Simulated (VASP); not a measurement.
# SnO2 in VASP: further runs

The runs below take SnO2 through single point, with PBE.

Program: VASP 6.6.1. These are calculated values, not measurements. Logs are shortened: lines on timing, memory, paths and dates and some standing lists are left out, and cuts for length are marked.

**1. The cell of the first run**

The typed cell holds 6 atoms: a = 4.935 Å, b = 4.935 Å, c = 3.098 Å, α = 90.00°, β = 90.00°, γ = 90.00°.

**2. Single point, PBE (12.58 Å³/atom, c/a of the conventional cell at fixed volume 0.6278)**

Contents of INCAR:

```
ALGO = Normal
EDIFF = 1E-6
ENCUT = 520
GGA = PE
ISIF = 2
ISMEAR = 0
LASPH = True
LCHARG = True
LELF = True
LREAL = False
LVHAR = True
LWAVE = False
NBANDS = 35
NELM = 80
PREC = Accurate
SIGMA = 0.05
```

Contents of KPOINTS:

```
k-points
0
Gamma
  6 6 8
```

Contents of POSCAR:

```
SnO2
1.0
    4.9352961424      0.0000000000      0.0000000000
    0.0000000000      4.9353101105      0.0000000000
    0.0000000000      0.0000000000      3.0983789182
Sn O
2 4
Direct
    0.5000000000      0.5000000000      0.5000000000
    0.0000000000      0.0000000000      0.0000000000
    0.3065724418      0.3066303342      0.0000000000
    0.8065724418      0.1933696658      0.5000000000
    0.1934275582      0.8066303342      0.5000000000
    0.6934275582      0.6933696658      0.0000000000
```

Potentials or basis: VASP PAW PBE potentials, release 64 (Sn_d, O).

Launch:

```bash
> cat potpaw_PBE.64/Sn_d/POTCAR potpaw_PBE.64/O/POTCAR > POTCAR
> mpirun -np 1 vasp_std > vasp.out
```

OUTCAR:

```text
EDIFF = 1E-6
   ENCUT = 520
   GGA = PE
   ISIF = 2
   ISMEAR = 0
   LASPH = True
   LREAL = False
   NELM = 80
   PREC = Accurate

 ion  position               nearest neighbor table
   1  0.500  0.500  0.500-   3 2.05   6 2.05   3 2.05   6 2.05   5 2.14   4 2.14
   2  0.000  0.000  0.000-   4 2.05   5 2.05   4 2.05   5 2.05   3 2.14   6 2.14
   3  0.307  0.307  0.000-   1 2.05   1 2.05   2 2.14
   4  0.807  0.193  0.500-   2 2.05   2 2.05   1 2.14
   5  0.193  0.807  0.500-   2 2.05   2 2.05   1 2.14
   6  0.693  0.693  0.000-   1 2.05   1 2.05   2 2.14

  LATTYP: Found a simple tetragonal cell.
 ALAT       =     4.9352961424
 C/A-ratio  =     0.6278000000

  Lattice vectors:

 A1 = (   4.9352961424,   0.0000000000,   0.0000000000)
 A2 = (   0.0000000000,   4.9353101105,   0.0000000000)
 A3 = (   0.0000000000,   0.0000000000,   3.0983789182)

Analysis of symmetry for initial positions (statically):
=====================================================================
 Subroutine PRICEL returns:
 Original cell was already a primitive cell.

 Routine SETGRP: Setting up the symmetry group for a
 simple tetragonal supercell.

 Subroutine GETGRP returns: Found  8 space group operations
 (whereof  4 operations were pure point group operations)
 out of a pool of 16 trial point group operations.

The static configuration has the point symmetry C_2h.
 The point group associated with its full space group is D_2h.

Analysis of symmetry for dynamics (positions and initial velocities):
=====================================================================
 Subroutine PRICEL returns:
 Original cell was already a primitive cell.

 Routine SETGRP: Setting up the symmetry group for a
 simple tetragonal supercell.

 Subroutine GETGRP returns: Found  8 space group operations
 (whereof  4 operations were pure point group operations)
 out of a pool of 16 trial point group operations.

The dynamic configuration has the point symmetry C_2h.
 The point group associated with its full space group is D_2h.

 Subroutine INISYM returns: Found  8 space group operations
 (whereof  4 operations are pure point group operations),
 and found     1 'primitive' translations

----------------------------------------------------------------------------------------

                                     Primitive cell

  volume of cell :      75.4679

  direct lattice vectors                    reciprocal lattice vectors
     4.935296142  0.000000000  0.000000000     0.202622086  0.000000000  0.000000000
     0.000000000  4.935310110  0.000000000     0.000000000  0.202621513  0.000000000
     0.000000000  0.000000000  3.098378918     0.000000000  0.000000000  0.322749420

  length of vectors
     4.935296142  4.935310110  3.098378918     0.202622086  0.202621513  0.322749420

  position of ions in fractional coordinates (direct lattice)
     0.500000000  0.500000000  0.500000000
     0.000000000  0.000000000  0.000000000
     0.306572442  0.306630334  0.000000000
     0.806572442  0.193369666  0.500000000
     0.193427558  0.806630334  0.500000000
     0.693427558  0.693369666  0.000000000

  ion indices of the primitive-cell ions
   primitive index   ion index
                 1           1
                 2           2
                 3           3
                 4           4
                 5           5
                 6           6

----------------------------------------------------------------------------------------

 KPOINTS: k-points

Automatic generation of k-mesh.
 Grid dimensions read from file:
 generate k-points for:    6    6    8

 Generating k-lattice:

  Cartesian coordinates                     Fractional coordinates (reciprocal lattice)
     0.033770348  0.000000000  0.000000000     0.166666667  0.000000000  0.000000000
     0.000000000  0.033770252  0.000000000     0.000000000  0.166666667  0.000000000
     0.000000000  0.000000000  0.040343678     0.000000000  0.000000000  0.125000000

  Length of vectors
     0.033770348  0.033770252  0.040343678

  Shift w.r.t. Gamma in fractional coordinates (k-lattice)
     0.000000000  0.000000000  0.000000000

 Subroutine IBZKPT returns following result:
 ===========================================

 Found     80 irreducible k-points:

 Following reciprocal coordinates:
            Coordinates               Weight
  0.000000  0.000000  0.000000      1.000000
  0.166667  0.000000  0.000000      2.000000
  0.000000  0.166667  0.000000      2.000000
  0.333333  0.000000  0.000000      2.000000
  0.000000  0.333333  0.000000      2.000000
  0.500000  0.000000  0.000000      1.000000
[... 16 lines left out ...]
  0.000000  0.500000  0.125000      2.000000
  0.166667  0.166667  0.125000      8.000000
 [... further k-points ...]
   k-points           NKPTS =     80   k-points in BZ     NKDIM =     80   number of bands    NBANDS=     35
   number of dos      NEDOS =    301   number of ions     NIONS =      6
   total plane-waves  NPLWV =  38400
   dimension x,y,z NGX =    40 NGY =   40 NGZ =   24
   dimension x,y,z NGXF=    80 NGYF=   80 NGZF=   48
   ions per type =               2   4
   NGX,Y,Z   is equivalent  to a cutoff of  13.47, 13.47, 12.88 a.u.
   NGXF,Y,Z  is equivalent  to a cutoff of  26.95, 26.95, 25.75 a.u.
 SYSTEM =  unknown system
   PREC   = accura    normal or accurate (medium, high low for compatibility)
   ISTART =      0    job   : 0-new  1-cont  2-samecut
   ICHARG =      2    charge: 1-file 2-atom 10-const
   ISPIN  =      1    spin polarized calculation?
   LNONCOLLINEAR =      F non collinear calculations
   LSORBIT =      F    spin-orbit coupling
   LASPH  =      T    aspherical Exc in radial PAW
   ENCUT  =  520.0 eV  38.22 Ry    6.18 a.u.   9.18  9.18  5.76*2*pi/ulx,y,z
   NELM   =     80;   NELMIN=  2; NELMDL= -5     # of ELM steps
   EDIFF  = 0.1E-05   stopping-criterion for ELM
   LREAL  =      F    real-space projection
   EDIFFG = 0.1E-04   stopping-criterion for IOM
   NSW    =      0    number of steps for IOM
   IBRION =     -1    ionic relax: 0-MD 1-quasi-New 2-CG
   NFREE  =      0    steps in history (QN), initial steepest desc. (CG)
   ISIF   =      2    stress and relaxation
   ISYM   =      2    0-nonsym 1-usesym 2-fastsym
   POTIM  = 0.5000    time-step for ionic-motion
   TEBEG  =    0.0;   TEEND  =   0.0 temperature during run
   PSTRESS=    0.0 pullay stress
   NELECT =      52.0000    total number of electrons
   NUPDOWN=      -1.0000    fix difference up-down
   EMIN   =  10.00;   EMAX   =-10.00  energy-range for DOS
   EFERMI =   0.00;   METHOD = LEGACY
   ISMEAR =     0;   SIGMA  =   0.05  broadening in eV -4-tet -1-fermi 0-gaus
   EFERMI_NEDOS =   21; number of points for ismear=-14 and -15
   IALGO  =     38    algorithm
   IMIX   =      4    mixing-type and parameters
     AMIX     =   0.40;   BMIX     =  1.00
     AMIX_MAG =   1.60;   BMIX_MAG =  1.00
  volume/ion in A,a.u.               =      12.58        84.88
  Fermi-wavevector in a.u.,A,eV,Ry     =   1.445956  2.732461 28.446926  2.090790
  Thomas-Fermi vector in A             =   2.564080
   LORBIT       =      0    0 simple, 1 ext, 2 COOP (PROOUT), +10 PAW based schemes
   GGA     = PE    functional components
   LHFCALC =     F    Hartree Fock is set to
   AEXX    =    0.0000 exact exchange contribution
   IVDW    =     0    specifies the selected vdW correction
   LEPSILON=     F    determine dielectric tensor
   LRPA    =     F    only Hartree local field effects (RPA)
 non-spin polarized calculation
 Gauss-broadening in eV      SIGMA  =   0.05
  energy-cutoff  :      520.00
  volume of cell :       75.47
 maximum number of plane-waves:      2050
 NGX is ok and might be reduce to    40

 number of electron      52.0000004 magnetization

 Free energy of the ion-electron system (eV)
  ---------------------------------------------------
  ext. energy  EPLUGINS =         0.00000000
  ---------------------------------------------------
  free energy    TOTEN  =       -37.15828575 eV

  energy without entropy =      -37.15828575  energy(sigma->0) =      -37.15828575

 E-fermi :   5.7280     XC(G=0): -10.9431

 val. band max:        5.4865098466   @ k =   0.0000   0.0000   0.0000
 cond. band min:       6.4231602612   @ k =   0.0000   0.0000   0.0000
 fundamental gap:      0.9366504146
 Fermi energy:         5.7279957902

 k-point     1 :       0.0000    0.0000    0.0000
  band No.  band energies     occupation
      1     -15.5962      2.00000
      2     -15.0251      2.00000
      3     -14.6694      2.00000
      4     -14.6316      2.00000
      5     -14.6316      2.00000
      6     -14.5405      2.00000
[... 27 lines left out ...]
     34      16.5789      0.00000
     35      17.6521      0.00000

 k-point     2 :       0.1667    0.0000    0.0000
  band No.  band energies     occupation
      1     -15.5625      2.00000
      2     -15.0626      2.00000
      3     -14.6667      2.00000
      4     -14.6303      2.00000
      5     -14.6303      2.00000
      6     -14.5512      2.00000
[... 27 lines left out ...]
     34      16.7028      0.00000
     35      17.6426      0.00000

 k-point     3 :       0.0000    0.1667    0.0000
  band No.  band energies     occupation
      1     -15.5625      2.00000
      2     -15.0626      2.00000
      3     -14.6667      2.00000
      4     -14.6303      2.00000
      5     -14.6303      2.00000
      6     -14.5512      2.00000
[... 27 lines left out ...]
     34      16.7028      0.00000
     35      17.6423      0.00000
[... 723 lines left out ...]
 k-point    23 :       0.0000    0.5000    0.1250
  band No.  band energies     occupation
      1     -15.2620      2.00000
      2     -15.2620      2.00000
      3     -14.7917      2.00000
      4     -14.7917      2.00000
      5     -14.5930      2.00000
      6     -14.5930      2.00000
[... 27 lines left out ...]
     34      17.5550      0.00000
     35      17.8928      0.00000

 k-point    24 :       0.1667    0.1667    0.1250
  band No.  band energies     occupation
      1     -15.4578      2.00000
      2     -15.0256      2.00000
      3     -14.7956      2.00000
      4     -14.7903      2.00000
      5     -14.6304      2.00000
      6     -14.5483      2.00000
[... 27 lines left out ...]
     34      17.1456      0.00000
     35      17.6162      0.00000

 [... further k-points ...]

------------------------ aborting loop because EDIFF is reached ----------------------------------------

  FORCE on cell =-STRESS in cart. coord.  units (eV):
  Direction    XX          YY          ZZ          XY          YZ          ZX
  --------------------------------------------------------------------------------------
  -------------------------------------------------------------------------------------
  Total       -0.5742494     -0.5730847      6.4045312      0.0000000      0.0000000      0.0000000
  in kB      -12.1912704    -12.1665435    135.9676940      0.0000000      0.0000000      0.0000000
  external PRESSURE =      37.2032934 kB  Pullay stress =       0.0000000 kB

 VOLUME and BASIS-vectors are now :
 -----------------------------------------------------------------------------
  energy-cutoff  :      520.00
  volume of cell :       75.47
      direct lattice vectors                 reciprocal lattice vectors
     4.935296142  0.000000000  0.000000000     0.202622086  0.000000000  0.000000000
     0.000000000  4.935310110  0.000000000     0.000000000  0.202621513  0.000000000
     0.000000000  0.000000000  3.098378918     0.000000000  0.000000000  0.322749420

 POSITION                                       TOTAL-FORCE (eV/Angst)
 -----------------------------------------------------------------------------------
      2.46765      2.46766      1.54919        -0.000000      0.000000      0.000000
      0.00000      0.00000      0.00000        -0.000000      0.000000      0.000000
      1.51303      1.51332      0.00000        -0.113178     -0.113348      0.000000
      3.98067      0.95434      1.54919        -0.113178      0.113348      0.000000
      0.95462      3.98097      1.54919         0.113178     -0.113348      0.000000
      3.42227      3.42199      0.00000         0.113178      0.113348      0.000000
 -----------------------------------------------------------------------------------
    total drift:                                0.000000     -0.000000     -0.000000

  FREE ENERGIE OF THE ION-ELECTRON SYSTEM (eV)
  ---------------------------------------------------
  free  energy   TOTEN  =       -37.1582857489 eV

  energy  without entropy=      -37.1582857489  energy(sigma->0) =      -37.15828575
```

It took 87 s on 1 thread of AMD EPYC 9R45 (Zen 5), shared host; peak memory 0.26 GiB.

What came out:

```yaml
Free_energy: -37.1583 eV
Pressure: 3.7 GPa
Largest_force: 0.160 eV/Å
Band_gap_on_the_k_mesh: 0.94 eV
```

Forces on the atoms (eV/Å):
```
Sn   0.000  0.000  0.000
Sn   0.000  0.000  0.000
O   -0.113 -0.113  0.000
O   -0.113  0.113  0.000
O    0.113 -0.113  0.000
O    0.113  0.113  0.000
```

Caveat: the cell differs from its parent crystal (c/a of the conventional cell at fixed volume 0.6278); the stress differs along the axes, from -1 to 14 GPa; spin-orbit coupling is left out, which moves the levels of the heavy elements.

(Continued in part 2 of 2.)
